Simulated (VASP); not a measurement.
# SnO in VASP: single point with PBE+D3(BJ)

Aim: the single point of SnO with PBE+D3(BJ).

Program: VASP 6.6.1. These are calculated values, not measurements. Logs are shortened: lines on timing, memory, paths and dates and some standing lists are left out, and cuts for length are marked.

### Step 1. The cell of the first run

The cell holds a slab with vacuum, 8 atoms: a = 3.940 Å, b = 3.376 Å, c = 22.827 Å, α = 90.00°, β = 90.00°, γ = 90.00°.

### Step 2. Single point, PBE+D3(BJ) (layers slid over each other)

INCAR reads:

```
PREC = Accurate ; ENCUT = 520
EDIFF = 1E-6 ; ISMEAR = 0
SIGMA = 0.05 ; LREAL = F
LASPH = T ; NELM = 120
ALGO = Normal ; ISIF = 2
LWAVE = F ; LCHARG = T
LDIPOL = T ; IDIPOL = 3
DIPOL = 0.5 0.5 0.401 ; GGA = PE
IVDW = 12 ; LELF = T
LVHAR = T ; LVACPOTAV = T
NBANDS = 50 ; GGA_COMPAT = F
NELMDL = -8
```

KPOINTS reads:

```
Automatic mesh
0
Gamma
  7 8 1
```

POSCAR reads:

```
SnO
1.0
    3.9397224397      0.0000000000      0.0000000000
    0.0000000000      3.3762906050      0.0000000000
    0.0000000000      0.0000000000     22.8268132960
Sn O
4 4
Direct
    0.1289478484      0.2500000000      0.3138154483
    0.6289478484      0.7500000000      0.1971365841
    0.1289478484     -0.2500000000      0.6057268317
    0.6289478484      0.2500000000      0.4890479675
    0.4310521516      0.7500000000      0.2846288212
   -0.0689478484      0.2500000000      0.2263232112
    0.4310521516      0.2500000000      0.5765402046
   -0.0689478484     -0.2500000000      0.5182345946
```

Potentials or basis: VASP PAW PBE potentials, release 64 (Sn_d, O).

Run with:

```console
$ cat potpaw_PBE.64/Sn_d/POTCAR potpaw_PBE.64/O/POTCAR > POTCAR
$ mpirun -np 1 vasp_std > vasp.out
```

OUTCAR:

```text
PREC = Accurate
   ENCUT = 520
   EDIFF = 1E-6
   ISMEAR = 0
   LREAL = F
   LASPH = T
   NELM = 120
   ISIF = 2
   GGA = PE
   IVDW = 12
   NELMDL = -8
 IVDW          = 12

 ion  position               nearest neighbor table
   1  0.129  0.250  0.314-   6 2.14   5 2.17   5 2.17   2 3.72   2 3.72   2 3.72   2 3.72
   2  0.629  0.750  0.197-   5 2.14   6 2.17   6 2.17   1 3.72   1 3.72   1 3.72   1 3.72
   3  0.129  0.750  0.606-   8 2.14   7 2.17   7 2.17   4 3.72   4 3.72   4 3.72   4 3.72
   4  0.629  0.250  0.489-   7 2.14   8 2.17   8 2.17   3 3.72   3 3.72   3 3.72   3 3.72
   5  0.431  0.750  0.285-   2 2.14   1 2.17   1 2.17
   6  0.931  0.250  0.226-   1 2.14   2 2.17   2 2.17
   7  0.431  0.250  0.577-   4 2.14   3 2.17   3 2.17
   8  0.931  0.750  0.518-   3 2.14   4 2.17   4 2.17

  LATTYP: Found a simple orthorhombic cell.
 ALAT       =     3.3762906050
 B/A-ratio  =     1.1668789511
 C/A-ratio  =     6.7609148520

  Lattice vectors:

 A1 = (   0.0000000000,  -3.3762906050,   0.0000000000)
 A2 = (   3.9397224397,   0.0000000000,   0.0000000000)
 A3 = (   0.0000000000,   0.0000000000,  22.8268132960)

Analysis of symmetry for initial positions (statically):
=====================================================================
 Subroutine PRICEL returns:
 Original cell was already a primitive cell.

 Routine SETGRP: Setting up the symmetry group for a
 simple orthorhombic supercell.

 Subroutine GETGRP returns: Found  4 space group operations
 (whereof  1 operations were pure point group operations)
 out of a pool of  8 trial point group operations.

The static configuration has the point symmetry C_1 .
 The point group associated with its full space group is C_2v.

Analysis of symmetry for dynamics (positions and initial velocities):
=====================================================================
 Subroutine PRICEL returns:
 Original cell was already a primitive cell.

 Routine SETGRP: Setting up the symmetry group for a
 simple orthorhombic supercell.

 Subroutine GETGRP returns: Found  4 space group operations
 (whereof  1 operations were pure point group operations)
 out of a pool of  8 trial point group operations.

The dynamic configuration has the point symmetry C_1 .
 The point group associated with its full space group is C_2v.

 Subroutine INISYM returns: Found  4 space group operations
 (whereof  1 operations are pure point group operations),
 and found     1 'primitive' translations

----------------------------------------------------------------------------------------

                                     Primitive cell

  volume of cell :     303.6342

  direct lattice vectors                    reciprocal lattice vectors
     3.939722440  0.000000000  0.000000000     0.253824988  0.000000000  0.000000000
     0.000000000  3.376290605  0.000000000     0.000000000  0.296183035  0.000000000
     0.000000000  0.000000000 22.826813296     0.000000000  0.000000000  0.043808130

  length of vectors
     3.939722440  3.376290605 22.826813296     0.253824988  0.296183035  0.043808130

  position of ions in fractional coordinates (direct lattice)
     0.128947848  0.250000000  0.313815448
     0.628947848  0.750000000  0.197136584
     0.128947848  0.750000000  0.605726832
     0.628947848  0.250000000  0.489047967
     0.431052152  0.750000000  0.284628821
     0.931052152  0.250000000  0.226323211
     0.431052152  0.250000000  0.576540205
     0.931052152  0.750000000  0.518234595

  ion indices of the primitive-cell ions
   primitive index   ion index
                 1           1
                 2           2
                 3           3
                 4           4
                 5           5
                 6           6
                 7           7
                 8           8

----------------------------------------------------------------------------------------

 KPOINTS: Automatic mesh

Automatic generation of k-mesh.
 Grid dimensions read from file:
 generate k-points for:    7    8    1

 Generating k-lattice:

  Cartesian coordinates                     Fractional coordinates (reciprocal lattice)
     0.036260713  0.000000000  0.000000000     0.142857143  0.000000000  0.000000000
     0.000000000  0.037022879  0.000000000     0.000000000  0.125000000  0.000000000
     0.000000000  0.000000000  0.043808130     0.000000000  0.000000000  1.000000000

  Length of vectors
     0.036260713  0.037022879  0.043808130

  Shift w.r.t. Gamma in fractional coordinates (k-lattice)
     0.000000000  0.000000000  0.000000000

 Subroutine IBZKPT returns following result:
 ===========================================

 Found     20 irreducible k-points:

 Following reciprocal coordinates:
            Coordinates               Weight
  0.000000  0.000000  0.000000      1.000000
  0.142857  0.000000  0.000000      2.000000
  0.285714  0.000000  0.000000      2.000000
  0.428571  0.000000  0.000000      2.000000
  0.000000  0.125000  0.000000      2.000000
  0.142857  0.125000  0.000000      4.000000
[... 12 lines left out ...]
  0.285714  0.500000  0.000000      2.000000
  0.428571  0.500000  0.000000      2.000000
   k-points           NKPTS =     20   k-points in BZ     NKDIM =     20   number of bands    NBANDS=     50
   number of dos      NEDOS =    301   number of ions     NIONS =      8
   total plane-waves  NPLWV = 151200
   dimension x,y,z NGX =    30 NGY =   28 NGZ =  180
   dimension x,y,z NGXF=    60 NGYF=   56 NGZF=  360
   ions per type =               4   4
   NGX,Y,Z   is equivalent  to a cutoff of  12.66, 13.79, 13.11 a.u.
   NGXF,Y,Z  is equivalent  to a cutoff of  25.32, 27.57, 26.22 a.u.
 SYSTEM =  unknown system
   PREC   = accura    normal or accurate (medium, high low for compatibility)
   ISTART =      0    job   : 0-new  1-cont  2-samecut
   ICHARG =      2    charge: 1-file 2-atom 10-const
   ISPIN  =      1    spin polarized calculation?
   LNONCOLLINEAR =      F non collinear calculations
   LSORBIT =      F    spin-orbit coupling
   LASPH  =      T    aspherical Exc in radial PAW
   ENCUT  =  520.0 eV  38.22 Ry    6.18 a.u.   7.33  6.28 42.44*2*pi/ulx,y,z
   NELM   =    120;   NELMIN=  2; NELMDL= -8     # of ELM steps
   EDIFF  = 0.1E-05   stopping-criterion for ELM
   LREAL  =      F    real-space projection
   EDIFFG = 0.1E-04   stopping-criterion for IOM
   NSW    =      0    number of steps for IOM
   IBRION =     -1    ionic relax: 0-MD 1-quasi-New 2-CG
   NFREE  =      0    steps in history (QN), initial steepest desc. (CG)
   ISIF   =      2    stress and relaxation
   ISYM   =      2    0-nonsym 1-usesym 2-fastsym
   POTIM  = 0.5000    time-step for ionic-motion
   TEBEG  =    0.0;   TEEND  =   0.0 temperature during run
   PSTRESS=    0.0 pullay stress
   NELECT =      80.0000    total number of electrons
   NUPDOWN=      -1.0000    fix difference up-down
   EMIN   =  10.00;   EMAX   =-10.00  energy-range for DOS
   EFERMI =   0.00;   METHOD = LEGACY
   ISMEAR =     0;   SIGMA  =   0.05  broadening in eV -4-tet -1-fermi 0-gaus
   EFERMI_NEDOS =   21; number of points for ismear=-14 and -15
   IALGO  =     38    algorithm
   IMIX   =      4    mixing-type and parameters
     AMIX     =   0.40;   BMIX     =  1.00
     AMIX_MAG =   1.60;   BMIX_MAG =  1.00
  volume/ion in A,a.u.               =      37.95       256.13
  Fermi-wavevector in a.u.,A,eV,Ry     =   1.049513  1.983292 14.986518  1.101478
  Thomas-Fermi vector in A             =   2.184479
   LORBIT       =      0    0 simple, 1 ext, 2 COOP (PROOUT), +10 PAW based schemes
   GGA     = PE    functional components
   LHFCALC =     F    Hartree Fock is set to
   AEXX    =    0.0000 exact exchange contribution
   IVDW    =    12    specifies the selected vdW correction
   LEPSILON=     F    determine dielectric tensor
   LRPA    =     F    only Hartree local field effects (RPA)
 non-spin polarized calculation
 Gauss-broadening in eV      SIGMA  =   0.05
  energy-cutoff  :      520.00
  volume of cell :      303.63
 maximum number of plane-waves:      8229
 NGX is ok and might be reduce to    30
   NGX = 15   NGY = 13   NGZ = 85

 dipolmoment           0.000000      0.000000      0.000020 electrons x Angstroem

 number of electron      80.0000016 magnetization

 dipolmoment           0.000000      0.000000     -0.000002 electrons x Angstroem

 Free energy of the ion-electron system (eV)
  ---------------------------------------------------
  ext. energy  EPLUGINS =         0.00000000
  ---------------------------------------------------
  free energy    TOTEN  =       -44.78498600 eV

  energy without entropy =      -44.78498600  energy(sigma->0) =      -44.78498600

 E-fermi :   0.1392     XC(G=0):  -5.5737

 val. band max:       -0.1068742299   @ k =   0.0000   0.5000   0.0000
 cond. band min:       1.9980295961   @ k =   0.0000   0.5000   0.0000
 fundamental gap:      2.1049038261
 Fermi energy:         0.1391949459

 k-point     1 :       0.0000    0.0000    0.0000
  band No.  band energies     occupation
      1     -20.8313      2.00000
      2     -20.8311      2.00000
      3     -20.5230      2.00000
      4     -20.5227      2.00000
      5     -20.4583      2.00000
      6     -20.4580      2.00000
[... 42 lines left out ...]
     49       5.8562      0.00000
     50       6.2072      0.00000

 k-point     2 :       0.1429    0.0000    0.0000
  band No.  band energies     occupation
      1     -20.8207      2.00000
      2     -20.8204      2.00000
      3     -20.5389      2.00000
      4     -20.5386      2.00000
      5     -20.4517      2.00000
      6     -20.4514      2.00000
[... 42 lines left out ...]
     49       6.0904      0.00000
     50       6.3004      0.00000

 k-point     3 :       0.2857    0.0000    0.0000
  band No.  band energies     occupation
      1     -20.7886      2.00000
      2     -20.7884      2.00000
      3     -20.5913      2.00000
      4     -20.5911      2.00000
      5     -20.4364      2.00000
      6     -20.4364      2.00000
[... 890 lines left out ...]
     49       6.9784      0.00000
     50       6.9912      0.00000

 k-point    20 :       0.4286    0.5000    0.0000
  band No.  band energies     occupation
      1     -20.8308      2.00000
      2     -20.8307      2.00000
      3     -20.8275      2.00000
      4     -20.8274      2.00000
      5     -20.4262      2.00000
      6     -20.4262      2.00000
[... 42 lines left out ...]
     49       6.8964      0.00000
     50       6.9387      0.00000

------------------------ aborting loop because EDIFF is reached ----------------------------------------

 Edisp (eV)   -1.33535

 E8    (eV) :    -0.5933

  FORCE on cell =-STRESS in cart. coord.  units (eV):
  Direction    XX          YY          ZZ          XY          YZ          ZX
  --------------------------------------------------------------------------------------
  -------------------------------------------------------------------------------------
  Total       0.05046     0.02416    -0.17027     0.00000     0.00000     0.00000
  in kB       0.26627     0.12748    -0.89846     0.00000     0.00000     0.00000
  external pressure =       -0.17 kB  Pullay stress =        0.00 kB

 VOLUME and BASIS-vectors are now :
 -----------------------------------------------------------------------------
  energy-cutoff  :      520.00
  volume of cell :      303.63
      direct lattice vectors                 reciprocal lattice vectors
     3.939722440  0.000000000  0.000000000     0.253824988  0.000000000  0.000000000
     0.000000000  3.376290605  0.000000000     0.000000000  0.296183035  0.000000000
     0.000000000  0.000000000 22.826813296     0.000000000  0.000000000  0.043808130

 POSITION                                       TOTAL-FORCE (eV/Angst)
 -----------------------------------------------------------------------------------
      0.50802      0.84407      7.16341        -0.023423      0.000000      0.168737
      2.47788      2.53222      4.50000        -0.026374      0.000000     -0.071674
      0.50802      2.53222     13.82681        -0.026374      0.000000      0.071674
      2.47788      0.84407     11.16341        -0.023423      0.000000     -0.168737
      1.69823      2.53222      6.49717         0.029806      0.000000      0.030232
      3.66809      0.84407      5.16624         0.019992      0.000000     -0.019547
      1.69823      0.84407     13.16058         0.019992     -0.000000      0.019547
      3.66809      2.53222     11.82964         0.029806      0.000000     -0.030232
 -----------------------------------------------------------------------------------
    total drift:                               -0.001232     -0.000000     -0.000091

  FREE ENERGIE OF THE ION-ELECTRON SYSTEM (eV)
  ---------------------------------------------------
  free  energy   TOTEN  =       -46.1203407413 eV

  energy  without entropy=      -46.1203407413  energy(sigma->0) =      -46.12034074

 vacuum level on the upper side and lower side of the slab         5.111         5.111
```

Run time: 6.1 min. Hardware: 1 thread of Oxide Virtual Turin-like, shared host; peak memory 0.49 GiB.

What came out:

* Free energy: -46.1203 eV
* Largest force: 0.170 eV/Å
* Band gap on the k mesh: 2.10 eV
* Dispersion energy per atom: -0.167 eV

Forces in eV/Å, atoms in the order of the input:
```
Sn  -0.023  0.000  0.169
Sn  -0.026  0.000 -0.072
Sn  -0.026  0.000  0.072
Sn  -0.023  0.000 -0.169
O    0.030  0.000  0.030
O    0.020  0.000 -0.020
O    0.020  0.000  0.020
O    0.030  0.000 -0.030
```

Levels at points of the mesh, in eV from the valence-band top:
| k point | band 36 | band 37 | band 38 | band 39 | band 40 | band 41 | band 42 | band 43 | band 44 | band 45 |
| --- | --- | --- | --- | --- | --- | --- | --- | --- | --- | --- |
| (0.00, 0.00, 0.00) | -2.18 | -1.57 | -1.50 | -0.63 | -0.15 | 3.24 | 3.45 | 3.51 | 4.32 | 4.82 |
| (0.00, 0.50, 0.00) | -2.15 | -0.94 | -0.46 | -0.46 | 0.00 | 2.10 | 2.46 | 2.48 | 2.81 | 5.93 |

Caveat: the cell differs from its parent crystal (layers slid over each other); spin-orbit coupling is left out, which moves the levels of the heavy elements.
